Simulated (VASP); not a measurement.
# Cs2SiOs2 (Ibam) in VASP: single point with PBE

Aim: the single point of Cs2SiOs2 with PBE.

All numbers are computed with VASP 6.6.1; they aren't measurements. Logs are shortened: lines on timing, memory, paths and dates and some standing lists are left out, and cuts for length are marked.

## 1. The cell of the first run

The structure is orthorhombic, space group Ibam (No. 72). Conventional cell: a = 7.296 Å, b = 13.902 Å, c = 6.187 Å, α = 90.00°, β = 90.00°, γ = 90.00°. Within 4.8 Å of Cs (site symmetry m) lie 6 Os at 3.45 to 3.80 Å and 2 Si at 3.55 Å and 7 Cs at 3.91 to 4.74 Å. Si (site symmetry 222) has 4 Os at 2.29 Å and 2 Si at 3.09 Å within 3.1 Å. Within 3.0 Å of Os (site symmetry m) lie 2 Si at 2.29 Å.

## 2. Single point, PBE

The input, INCAR:

```
PREC     = Accurate       # precision mode
ENCUT    = 520            # plane-wave cutoff, eV
EDIFF    = 1E-6           # SCF threshold, eV
ISMEAR   = -1             # smearing method
SIGMA    = 0.1            # smearing width, eV
LREAL    = False          # projectors in reciprocal space
LASPH    = True           # aspherical terms in the spheres
NELM     = 80             # most SCF steps
ALGO     = Normal         # electronic algorithm
ISIF     = 2              # what is computed and relaxed
LWAVE    = False          # write WAVECAR
LCHARG   = False          # write CHGCAR
GGA      = PE             # functional
NBANDS   = 49             # bands
```

The input, KPOINTS:

```
regular mesh
0
Gamma
  6 6 6
```

The input, POSCAR:

```
Cs2SiOs2
1.0
    0.0000000000      0.0000000000      6.1870190000
    6.9507590000     -3.6481250000      3.0935100000
    6.9507590000      3.6481250000     -3.0935100000
Cs Si Os
4 2 4
Direct
    0.3356000000      0.0173000000      0.6885000000
    0.6644000000      0.9827000000      0.3115000000
    0.1644000000      0.6885000000      0.0173000000
    0.8356000000      0.3115000000      0.9827000000
    0.2500000000      0.5000000000      0.5000000000
    0.7500000000      0.5000000000      0.5000000000
    0.3458000000      0.7452000000      0.4368000000
    0.6542000000      0.2548000000      0.5632000000
    0.1542000000      0.4368000000      0.7452000000
    0.8458000000      0.5632000000      0.2548000000
```

Potentials or basis: VASP PAW PBE potentials, release 64 (Cs_sv, Si, Os).

Started as:

```sh
cat potpaw_PBE.64/Cs_sv/POTCAR potpaw_PBE.64/Si/POTCAR potpaw_PBE.64/Os/POTCAR > POTCAR
mpirun -np 1 vasp_std > vasp.out
```

OUTCAR:

```text
PREC = Accurate
   ENCUT = 520
   EDIFF = 1E-6
   ISMEAR = -1
   LREAL = False
   LASPH = True
   NELM = 80
   ISIF = 2
   GGA = PE

 ion  position               nearest neighbor table
   1  0.336  0.017  0.688-
   2  0.664  0.983  0.312-
   3  0.164  0.688  0.017-
   4  0.836  0.312  0.983-
   5  0.250  0.500  0.500-   8 2.29  10 2.29   9 2.29   7 2.29   6 3.09   6 3.09
   6  0.750  0.500  0.500-   7 2.29   9 2.29   8 2.29  10 2.29   5 3.09   5 3.09
   7  0.346  0.745  0.437-   6 2.29   5 2.29   8 3.39
   8  0.654  0.255  0.563-   5 2.29   6 2.29   7 3.39
   9  0.154  0.437  0.745-   6 2.29   5 2.29  10 3.39
  10  0.846  0.563  0.255-   5 2.29   6 2.29   9 3.39

  LATTYP: Found a body centered orthorhombic cell.
 ALAT       =     6.1870190000
 B/A-ratio  =     1.1792835936
 C/A-ratio  =     2.2468846467

  Lattice vectors:

 A1 = (  -6.9507590000,  -3.6481250000,   3.0935100000)
 A2 = (  -6.9507590000,   3.6481250000,  -3.0935100000)
 A3 = (   6.9507590000,  -3.6481250000,  -3.0935090000)

Analysis of symmetry for initial positions (statically):
=====================================================================
 Subroutine PRICEL returns:
 Original cell was already a primitive cell.

 Routine SETGRP: Setting up the symmetry group for a
 body centered orthorhombic supercell.

 Subroutine GETGRP returns: Found  8 space group operations
 (whereof  4 operations were pure point group operations)
 out of a pool of  8 trial point group operations.

The static configuration has the point symmetry C_2h.
 The point group associated with its full space group is D_2h.

Analysis of symmetry for dynamics (positions and initial velocities):
=====================================================================
 Subroutine PRICEL returns:
 Original cell was already a primitive cell.

 Routine SETGRP: Setting up the symmetry group for a
 body centered orthorhombic supercell.

 Subroutine GETGRP returns: Found  8 space group operations
 (whereof  4 operations were pure point group operations)
 out of a pool of  8 trial point group operations.

The dynamic configuration has the point symmetry C_2h.
 The point group associated with its full space group is D_2h.

 Subroutine INISYM returns: Found  8 space group operations
 (whereof  4 operations are pure point group operations),
 and found     1 'primitive' translations
[... 110 lines left out ...]
   NELM   =     80;   NELMIN=  2; NELMDL= -5     # of ELM steps
   EDIFF  = 0.1E-05   stopping-criterion for ELM
   LREAL  =      F    real-space projection
   EDIFFG = 0.1E-04   stopping-criterion for IOM
   NSW    =      0    number of steps for IOM
   IBRION =     -1    ionic relax: 0-MD 1-quasi-New 2-CG
   NFREE  =      0    steps in history (QN), initial steepest desc. (CG)
   ISIF   =      2    stress and relaxation
   ISYM   =      2    0-nonsym 1-usesym 2-fastsym
   POTIM  = 0.5000    time-step for ionic-motion
   TEBEG  =    0.0;   TEEND  =   0.0 temperature during run
   PSTRESS=    0.0 pullay stress
   NELECT =      76.0000    total number of electrons
   NUPDOWN=      -1.0000    fix difference up-down
   EMIN   =  10.00;   EMAX   =-10.00  energy-range for DOS
   EFERMI =   0.00;   METHOD = LEGACY
   ISMEAR =    -1;   SIGMA  =   0.10  broadening in eV -4-tet -1-fermi 0-gaus
   EFERMI_NEDOS =   21; number of points for ismear=-14 and -15
   IALGO  =     38    algorithm
   IMIX   =      4    mixing-type and parameters
     AMIX     =   0.40;   BMIX     =  1.00
     AMIX_MAG =   1.60;   BMIX_MAG =  1.00
  volume/ion in A,a.u.               =      31.38       211.74
  Fermi-wavevector in a.u.,A,eV,Ry     =   1.020489  1.928444 14.169071  1.041397
  Thomas-Fermi vector in A             =   2.154061
   LORBIT       =      0    0 simple, 1 ext, 2 COOP (PROOUT), +10 PAW based schemes
   GGA     = PE    functional components
   LHFCALC =     F    Hartree Fock is set to
   AEXX    =    0.0000 exact exchange contribution
   IVDW    =     0    specifies the selected vdW correction
   LEPSILON=     F    determine dielectric tensor
   LRPA    =     F    only Hartree local field effects (RPA)
 non-spin polarized calculation
  energy-cutoff  :      520.00
  volume of cell :      313.77
 maximum number of plane-waves:      8487
 NGX is ok and might be reduce to    48

 number of electron      75.9999997 magnetization

 Free energy of the ion-electron system (eV)
  ---------------------------------------------------
  ext. energy  EPLUGINS =         0.00000000
  ---------------------------------------------------
  free energy    TOTEN  =       -46.68031829 eV

  energy without entropy =      -46.10212178  energy(sigma->0) =      -46.39122003

 E-fermi :   2.9298     XC(G=0):  -9.1369

 val. band max:        2.9288588654   @ k =  -0.1667   0.1667  -0.0000
 cond. band min:       2.9307077347   @ k =   0.3333   0.1667   0.1667
 fundamental gap:      0.0018488693
 Fermi energy:         2.9298145195

 k-point     1 :       0.0000    0.0000    0.0000
  band No.  band energies     occupation
      1     -18.9187      2.00000
      2     -18.8460      2.00000
      3     -18.7631      2.00000
      4     -18.7440      2.00000
      5      -6.5949      2.00000
      6      -6.3580      2.00000
[... 1237 lines left out ...]
     48       5.7517      0.00000
     49       6.4595      0.00000

 [... further k-points ...]
[... 5 lines left out ...]
  --------------------------------------------------------------------------------------
  -------------------------------------------------------------------------------------
  Total        3.4004991      4.5493217      5.8324902      0.0000000     -0.0000006      0.0000000
  in kB       17.3636036     23.2297132     29.7818184      0.0000000     -0.0000032      0.0000000
  external PRESSURE =      23.4583784 kB  Pullay stress =       0.0000000 kB

 VOLUME and BASIS-vectors are now :
 -----------------------------------------------------------------------------
  energy-cutoff  :      520.00
  volume of cell :      313.77
      direct lattice vectors                 reciprocal lattice vectors
     0.000000000  0.000000000  6.187019000     0.000000000  0.137056729  0.161628726
     6.950759000 -3.648125000  3.093510000     0.071934590 -0.137056707  0.000000000
     6.950759000  3.648125000 -3.093510000     0.071934590  0.137056707  0.000000000

 POSITION                                       TOTAL-FORCE (eV/Angst)
 -----------------------------------------------------------------------------------
      4.90585      2.44862     -0.00000        -0.110940      0.127964     -0.000000
      8.99567     -2.44862      6.18702         0.110940     -0.127964      0.000000
      4.90585     -2.44862      3.09351        -0.110940     -0.127964      0.000000
      8.99567      2.44862      3.09351         0.110940      0.127964     -0.000000
      6.95076      0.00000      1.54675         0.000000      0.000000      0.000000
      6.95076      0.00000      4.64026        -0.000000      0.000000      0.000000
      8.21580     -1.12508      3.09351        -0.023784      0.202033     -0.000000
      5.68572      1.12508      3.09351         0.023784     -0.202033      0.000000
      8.21580      1.12508     -0.00000        -0.023784     -0.202033      0.000000
      5.68572     -1.12508      6.18702         0.023784      0.202033     -0.000000
 -----------------------------------------------------------------------------------
    total drift:                                0.000000     -0.000000      0.000000

  FREE ENERGIE OF THE ION-ELECTRON SYSTEM (eV)
  ---------------------------------------------------
  free  energy   TOTEN  =       -46.6803182880 eV

  energy  without entropy=      -46.1021217778  energy(sigma->0) =      -46.39122003
```

OSZICAR:

```text
N       E                     dE             d eps       ncg     rms          rms(c)
DAV:   1     0.496706200472E+03    0.49671E+03   -0.31327E+04  4508   0.133E+03
DAV:   2     0.885421274153E+01   -0.48785E+03   -0.45518E+03  5682   0.327E+02
DAV:   3    -0.487899899226E+02   -0.57644E+02   -0.54894E+02  5775   0.989E+01
DAV:   4    -0.508565872036E+02   -0.20666E+01   -0.20271E+01  5736   0.213E+01
DAV:   5    -0.509193621697E+02   -0.62775E-01   -0.62631E-01  5863   0.299E+00    0.168E+01
DAV:   6    -0.467442309622E+02    0.41751E+01   -0.16441E+01  5266   0.116E+01    0.637E+00
DAV:   7    -0.467232439583E+02    0.20987E-01   -0.24777E+00  6072   0.517E+00    0.335E+00
DAV:   8    -0.466886303208E+02    0.34614E-01   -0.22451E-01  5534   0.180E+00    0.123E+00
DAV:   9    -0.466793248297E+02    0.93055E-02   -0.37269E-02  5847   0.720E-01    0.273E-01
DAV:  10    -0.466795052601E+02   -0.18043E-03   -0.65432E-03  6113   0.285E-01    0.168E-01
DAV:  11    -0.466804148072E+02   -0.90955E-03   -0.25632E-03  5759   0.232E-01    0.756E-02
DAV:  12    -0.466802915583E+02    0.12325E-03   -0.57903E-04  5900   0.100E-01    0.178E-02
DAV:  13    -0.466803120122E+02   -0.20454E-04   -0.96449E-05  5230   0.354E-02    0.119E-02
DAV:  14    -0.466803181613E+02   -0.61491E-05   -0.13950E-05  5379   0.180E-02    0.474E-03
DAV:  15    -0.466803182880E+02   -0.12668E-06   -0.54907E-07  3253   0.325E-03
   1 F= -.46680318E+02 E0= -.46391220E+02  d E =-.578197E+00
```

stdout:

```text
POSCAR found type information on POSCAR CsSiOs
 POSCAR found :  3 types and      10 ions
 scaLAPACK will be used
 LDA part: xc-table for (Slater+PW92), standard interpolation
 POSCAR, INCAR and KPOINTS ok, starting setup
 FFT: planning ... GRIDC
 FFT: planning ... GRID_SOFT
 FFT: planning ... GRID
 WAVECAR not read
 entering main loop
```

It took 25 min on 1 thread of Oxide Virtual Turin-like, shared host; peak memory 0.79 GiB.

Results:

- Free energy: -46.6803 eV
- Pressure: 2.3 GPa
- Largest force: 0.203 eV/Å
- Band gap on the k mesh: zero (bands 38 and 39 overlap by 0.08 eV)

Forces in eV/Å, atoms in the order of the input:
```
Cs  -0.111  0.128  0.000
Cs   0.111 -0.128  0.000
Cs  -0.111 -0.128  0.000
Cs   0.111  0.128  0.000
Si   0.000  0.000  0.000
Si   0.000  0.000  0.000
Os  -0.024  0.202  0.000
Os   0.024 -0.202  0.000
Os  -0.024 -0.202  0.000
Os   0.024  0.202  0.000
```

Stress tensor (GPa, compression positive):
```
1.74 0.00 0.00
0.00 2.32 0.00
0.00 0.00 2.98
```

Levels at points of the mesh, in eV from the Fermi level:
```
           k point  band 34  band 35  band 36  band 37  band 38  band 39  band 40  band 41  band 42  band 43
(0.00, 0.00, 0.00)    -0.43    -0.30    -0.25    -0.18    -0.16     0.18     0.27     0.65     0.84     1.55
(0.50, 0.00, 0.00)    -0.41    -0.22    -0.22    -0.07    -0.07     0.17     0.17     0.51     0.51     1.46
(0.00, 0.50, 0.00)    -0.37    -0.27    -0.21    -0.09    -0.06     0.01     0.24     0.65     1.00     1.26
(0.50, 0.50, 0.00)    -0.51    -0.23    -0.23    -0.18    -0.18     0.22     0.22     1.18     1.18     1.43
(0.00, 0.50, 0.50)    -0.39    -0.38    -0.24    -0.21    -0.15    -0.10     0.22     0.73     1.26     1.64
```

Caveat: spin-orbit coupling is left out, which moves the levels of the heavy elements.
